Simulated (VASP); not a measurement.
# SnTeS in VASP: relaxation of cell and atoms with PBE

Aim: the relaxation of cell and atoms of SnTeS with PBE.

Everything below comes from runs of VASP 6.6.1. Logs are shortened: lines on timing, memory, paths and dates and some standing lists are left out, and cuts for length are marked.

### 1 The cell of the first run

The cell holds a slab with vacuum, 3 atoms: a = 3.493 Å, b = 3.493 Å, c = 18.000 Å, α = 90.00°, β = 90.00°, γ = 120.00°.

### 2 Relaxation of cell and atoms, PBE

File INCAR:

```
ALGO = Normal ; DIPOL = 0.5 0.5 0.500
EDIFF = 1E-7 ; EDIFFG = -0.005
ENCUT = 500 ; GGA = PE
GGA_COMPAT = F ; IBRION = 2
IDIPOL = 3 ; ISIF = 3
ISMEAR = -1 ; LASPH = T
LATTICE_CONSTRAINTS = .TRUE. .TRUE. .FALSE. ; LCHARG = F
LDIPOL = T ; LREAL = F
LWAVE = F ; NELM = 120
NELMDL = -8 ; NELMIN = 4
NSW = 80 ; PREC = Accurate
SIGMA = 0.02
```

File KPOINTS:

```
k-points
0
Gamma
  12 12 1
```

File POSCAR:

```
SnTeS
1.0
    3.4934601200      0.0000000000      0.0000000000
   -1.7467300600      3.0254252110      0.0000000000
    0.0000000000      0.0000000000     18.0000000000
Sn S Te
1 1 1
Direct
    0.3333333333      0.6666666667      0.5000000000
    0.6666666667      0.3333333333      0.5947482622
    0.6666666667      0.3333333333      0.4052517378
```

Potentials or basis: VASP PAW PBE potentials, release 64 (Sn_d, S, Te).

Started as:

```
cat potpaw_PBE.64/Sn_d/POTCAR potpaw_PBE.64/S/POTCAR potpaw_PBE.64/Te/POTCAR > POTCAR
mpirun -np 1 vasp_std > vasp.out
```

OUTCAR:

```text
EDIFF = 1E-7
   EDIFFG = -0.005
   ENCUT = 500
   GGA = PE
   IBRION = 2
   ISIF = 3
   ISMEAR = -1
   LASPH = T
   LREAL = F
   NELM = 120
   NELMDL = -8
   NELMIN = 4
   NSW = 80
   PREC = Accurate

 ion  position               nearest neighbor table
   1  0.333  0.667  0.500-   2 2.64   3 2.64   2 2.64   3 2.64   2 2.64   3 2.64
   2  0.667  0.333  0.595-   1 2.64   1 2.64   1 2.64
   3  0.667  0.333  0.405-   1 2.64   1 2.64   1 2.64

  LATTYP: Found a hexagonal cell.
 ALAT       =     3.4934601200
 C/A-ratio  =     5.1524847520

  Lattice vectors:

 A1 = (   3.4934601200,   0.0000000000,   0.0000000000)
 A2 = (  -1.7467300600,   3.0254252110,   0.0000000000)
 A3 = (   0.0000000000,   0.0000000000,  18.0000000000)

Analysis of symmetry for initial positions (statically):
=====================================================================
 Subroutine PRICEL returns:
 Original cell was already a primitive cell.

 Routine SETGRP: Setting up the symmetry group for a
 hexagonal supercell.

 Subroutine GETGRP returns: Found  6 space group operations
 (whereof  6 operations were pure point group operations)
 out of a pool of 24 trial point group operations.

The static configuration has the point symmetry C_3v.

Analysis of symmetry for dynamics (positions and initial velocities):
=====================================================================
 Subroutine PRICEL returns:
 Original cell was already a primitive cell.

 Routine SETGRP: Setting up the symmetry group for a
 hexagonal supercell.

 Subroutine GETGRP returns: Found  6 space group operations
 (whereof  6 operations were pure point group operations)
 out of a pool of 24 trial point group operations.

The dynamic configuration has the point symmetry C_3v.

 Subroutine INISYM returns: Found  6 space group operations
 (whereof  6 operations are pure point group operations),
 and found     1 'primitive' translations

----------------------------------------------------------------------------------------

                                     Primitive cell

  volume of cell :     190.2456

  direct lattice vectors                    reciprocal lattice vectors
     3.493460120  0.000000000  0.000000000     0.286249153  0.165266025  0.000000000
    -1.746730060  3.025425211  0.000000000     0.000000000  0.330532051  0.000000000
     0.000000000  0.000000000 18.000000000     0.000000000  0.000000000  0.055555556

  length of vectors
     3.493460120  3.493460120 18.000000000     0.330532051  0.330532051  0.055555556

  position of ions in fractional coordinates (direct lattice)
     0.333333333  0.666666667  0.500000000
     0.666666667  0.333333333  0.594748262
     0.666666667  0.333333333  0.405251738

  ion indices of the primitive-cell ions
   primitive index   ion index
                 1           1
                 2           2
                 3           3

----------------------------------------------------------------------------------------

 KPOINTS: k-points

Automatic generation of k-mesh.
 Grid dimensions read from file:
 generate k-points for:   12   12    1

 Generating k-lattice:

  Cartesian coordinates                     Fractional coordinates (reciprocal lattice)
     0.023854096  0.013772169  0.000000000     0.083333333  0.000000000  0.000000000
     0.000000000  0.027544338  0.000000000     0.000000000  0.083333333  0.000000000
     0.000000000  0.000000000  0.055555556     0.000000000  0.000000000  1.000000000

  Length of vectors
     0.027544338  0.027544338  0.055555556

  Shift w.r.t. Gamma in fractional coordinates (k-lattice)
     0.000000000  0.000000000  0.000000000

 Subroutine IBZKPT returns following result:
 ===========================================

 Found     19 irreducible k-points:

 Following reciprocal coordinates:
            Coordinates               Weight
  0.000000  0.000000  0.000000      1.000000
  0.083333  0.000000  0.000000      6.000000
  0.166667  0.000000  0.000000      6.000000
  0.250000  0.000000  0.000000      6.000000
  0.333333  0.000000  0.000000      6.000000
  0.416667  0.000000  0.000000      6.000000
[... 11 lines left out ...]
  0.333333  0.250000  0.000000     12.000000
  0.333333  0.333333  0.000000      2.000000
   k-points           NKPTS =     19   k-points in BZ     NKDIM =     19   number of bands    NBANDS=     17
   number of dos      NEDOS =    301   number of ions     NIONS =      3
   total plane-waves  NPLWV = 109760
   dimension x,y,z NGX =    28 NGY =   28 NGZ =  140
   dimension x,y,z NGXF=    56 NGYF=   56 NGZF=  280
   ions per type =               1   1   1
   NGX,Y,Z   is equivalent  to a cutoff of  13.32, 13.32, 12.93 a.u.
   NGXF,Y,Z  is equivalent  to a cutoff of  26.65, 26.65, 25.86 a.u.
 SYSTEM =  unknown system
   PREC   = accura    normal or accurate (medium, high low for compatibility)
   ISTART =      0    job   : 0-new  1-cont  2-samecut
   ICHARG =      2    charge: 1-file 2-atom 10-const
   ISPIN  =      1    spin polarized calculation?
   LNONCOLLINEAR =      F non collinear calculations
   LSORBIT =      F    spin-orbit coupling
   LASPH  =      T    aspherical Exc in radial PAW
   ENCUT  =  500.0 eV  36.75 Ry    6.06 a.u.   6.37  6.37 32.82*2*pi/ulx,y,z
   NELM   =    120;   NELMIN=  4; NELMDL= -8     # of ELM steps
   EDIFF  = 0.1E-06   stopping-criterion for ELM
   LREAL  =      F    real-space projection
   EDIFFG = -.5E-02   stopping-criterion for IOM
   NSW    =     80    number of steps for IOM
   IBRION =      2    ionic relax: 0-MD 1-quasi-New 2-CG
   NFREE  =      1    steps in history (QN), initial steepest desc. (CG)
   ISIF   =      3    stress and relaxation
   ISYM   =      2    0-nonsym 1-usesym 2-fastsym
   POTIM  = 0.5000    time-step for ionic-motion
   TEBEG  =    0.0;   TEEND  =   0.0 temperature during run
   PSTRESS=    0.0 pullay stress
   NELECT =      26.0000    total number of electrons
   NUPDOWN=      -1.0000    fix difference up-down
   EMIN   =  10.00;   EMAX   =-10.00  energy-range for DOS
   EFERMI =   0.00;   METHOD = LEGACY
   ISMEAR =    -1;   SIGMA  =   0.02  broadening in eV -4-tet -1-fermi 0-gaus
   EFERMI_NEDOS =   21; number of points for ismear=-14 and -15
   IALGO  =     38    algorithm
   IMIX   =      4    mixing-type and parameters
     AMIX     =   0.40;   BMIX     =  1.00
     AMIX_MAG =   1.60;   BMIX_MAG =  1.00
  volume/ion in A,a.u.               =      63.42       427.95
  Fermi-wavevector in a.u.,A,eV,Ry     =   0.843259  1.593529  9.674911  0.711086
  Thomas-Fermi vector in A             =   1.958098
   LORBIT       =      0    0 simple, 1 ext, 2 COOP (PROOUT), +10 PAW based schemes
   GGA     = PE    functional components
   LHFCALC =     F    Hartree Fock is set to
   AEXX    =    0.0000 exact exchange contribution
   IVDW    =     0    specifies the selected vdW correction
   LEPSILON=     F    determine dielectric tensor
   LRPA    =     F    only Hartree local field effects (RPA)
 conjugate gradient relaxation of ions
 non-spin polarized calculation
  energy-cutoff  :      500.00
  volume of cell :      190.25
 maximum number of plane-waves:      4869
 NGX is ok and might be reduce to    28
   NGX = 13   NGY = 13   NGZ = 65

--------------------------------------- Ionic step        1  -------------------------------------------

 number of electron      25.9999995 magnetization

 Free energy of the ion-electron system (eV)
  ---------------------------------------------------
  ext. energy  EPLUGINS =         0.00000000
  ---------------------------------------------------
  free energy    TOTEN  =        -9.39957920 eV

  energy without entropy =       -9.39839650  energy(sigma->0) =       -9.39898785

------------------------ aborting loop because EDIFF is reached ----------------------------------------

  FORCE on cell =-STRESS in cart. coord.  units (eV):
  Direction    XX          YY          ZZ          XY          YZ          ZX
  --------------------------------------------------------------------------------------
  -------------------------------------------------------------------------------------
  Total        9.8204807      9.8204807      8.3317712      0.0000000      0.0000000      0.0000000
  in kB       82.7043993     82.7043993     70.1670471      0.0000000      0.0000000      0.0000000
  external PRESSURE =      78.5252819 kB  Pullay stress =       0.0000000 kB
[... 18 lines left out ...]
  FREE ENERGIE OF THE ION-ELECTRON SYSTEM (eV)
  ---------------------------------------------------
  free  energy   TOTEN  =        -9.3995792029 eV

  energy  without entropy=       -9.3983964979  energy(sigma->0) =       -9.39898785

 dipolmoment           0.000000      0.000000     -0.066193 electrons x Angstroem

--------------------------------------- Ionic step        2  -------------------------------------------

 number of electron      25.9999995 magnetization

------------------------ aborting loop because EDIFF is reached ----------------------------------------
[... 63 lines left out ...]
  FREE ENERGIE OF THE ION-ELECTRON SYSTEM (eV)
  ---------------------------------------------------
  free  energy   TOTEN  =       -10.9143685060 eV

  energy  without entropy=      -10.9132056156  energy(sigma->0) =      -10.91378706

[... ionic steps 4 to 20 ...]

--------------------------------------- Ionic step       21  -------------------------------------------

 number of electron      25.9999998 magnetization

------------------------ aborting loop because EDIFF is reached ----------------------------------------
[... 69 lines left out ...]
--------------------------------------- Ionic step       23  -------------------------------------------

 number of electron      25.9999998 magnetization

 dipolmoment           0.000000      0.000000      0.032240 electrons x Angstroem

 Free energy of the ion-electron system (eV)
  ---------------------------------------------------
  ext. energy  EPLUGINS =         0.00000000
  ---------------------------------------------------
  free energy    TOTEN  =       -11.05922233 eV

  energy without entropy =      -11.05408557  energy(sigma->0) =      -11.05665395

 E-fermi :  -0.8467     XC(G=0):  -4.3656

 val. band max:       -0.8574160212   @ k =   0.3333   0.0000   0.0000
 cond. band min:      -0.8466501973   @ k =   0.2500   0.0833   0.0000
 fundamental gap:      0.0107658239
 Fermi energy:        -0.8466849689

 k-point     1 :       0.0000    0.0000    0.0000
  band No.  band energies     occupation
      1     -22.3741      2.00000
      2     -22.3741      2.00000
      3     -22.3031      2.00000
      4     -22.2815      2.00000
      5     -22.2815      2.00000
      6     -14.7029      2.00000
[... 359 lines left out ...]
      6     -13.0633      2.00000
[... 9 lines left out ...]
     16       3.6503      0.00000
     17       3.8483      0.00000

------------------------ aborting loop because EDIFF is reached ----------------------------------------

 vacuum level on the upper side and lower side of the slab       (xc-potential included)         0.212        -0.338

  FORCE on cell =-STRESS in cart. coord.  units (eV):
  Direction    XX          YY          ZZ          XY          YZ          ZX
  --------------------------------------------------------------------------------------
  -------------------------------------------------------------------------------------
  Total       -0.0042015     -0.0042015     -0.0302682      0.0000000      0.0000000      0.0000000
  in kB       -0.0325629     -0.0325629     -0.2345862      0.0000000      0.0000000      0.0000000
  external PRESSURE =      -0.0999040 kB  Pullay stress =       0.0000000 kB
[... 18 lines left out ...]
  FREE ENERGIE OF THE ION-ELECTRON SYSTEM (eV)
  ---------------------------------------------------
  free  energy   TOTEN  =       -11.0592223312 eV

  energy  without entropy=      -11.0540855654  energy(sigma->0) =      -11.05665395

 reached required accuracy - stopping structural energy minimisation

 vacuum level on the upper side and lower side of the slab         4.665         4.090
```

Wall time 29 min (1 thread of Intel Xeon Platinum 8488C (Sapphire Rapids), shared host); peak memory 0.38 GiB.

Results:

- Free energy: -11.0592 eV
- Relaxed cell: a = 3.642 Å, b = 3.642 Å, c = 18.000 Å, α = 90.00°, β = 90.00°, γ = 120.00°
- Space group after relaxing (to 0.1 Å): P3m1 (No. 156)
- Energy gained by relaxing: 553.2 meV/atom
- Ionic steps: 23
- Largest force after relaxing: 0.005 eV/Å
- Band gap on the k mesh: zero (bands 13 and 14 overlap by 2.24 eV)

Forces in eV/Å, atoms in the order of the input:
```
Sn   0.000  0.000  0.003
S    0.000  0.000 -0.005
Te   0.000  0.000  0.002
```

Step by step:
```
step  energy change (eV)  largest force (eV/Å)  pressure (GPa)  volume (Å³)
   1              0.0000                5.3955            7.85       190.25
   2             -1.2843                0.3289           -1.61       255.08
   3             -1.5148                0.4552           -0.07       229.72
   4             -1.5152                0.4005           -0.16       230.62
   5             -1.5350                0.3078            0.09       226.45
   6             -1.5432                0.3794            0.33       222.89
   7             -1.5339                0.9184            0.94       215.85
   8             -1.5435                0.5170            0.50       220.70
   9             -1.5610                0.4456            0.38       219.16
  10             -1.6244                0.3351            0.08       214.58
  11             -1.6476                0.4695           -0.27       205.57
  12             -1.6520                0.3738           -0.23       207.62
  13             -1.6556                0.0396            0.16       203.26
  14             -1.6574                0.1463            0.02       204.78
  15             -1.6595                0.0424           -0.03       206.43
  16             -1.6596                0.0194           -0.04       206.79
  17             -1.6596                0.0164            0.00       206.52
  18             -1.6596                0.0099           -0.01       206.60
  19             -1.6596                0.0088           -0.01       206.60
  20             -1.6596                0.0077           -0.01       206.59
  21             -1.6596                0.0082            0.00       206.55
  22             -1.6596                0.0074           -0.01       206.59
  23             -1.6596                0.0048           -0.01       206.73
```

Final structure:
```
Sn S Te
1.0
     3.64163    0.00000    0.00000
    -1.82081    3.15374    0.00000
     0.00000    0.00000   18.00000
Sn S Te
1 1 1
Direct
  0.33333 0.66667 0.51829
  0.66667 0.33333 0.60368
  0.66667 0.33333 0.37803
```

Caveat: the relaxation moved the vacuum too, so the length across it says nothing of the material; spin-orbit coupling is left out, which moves the levels of the heavy elements.
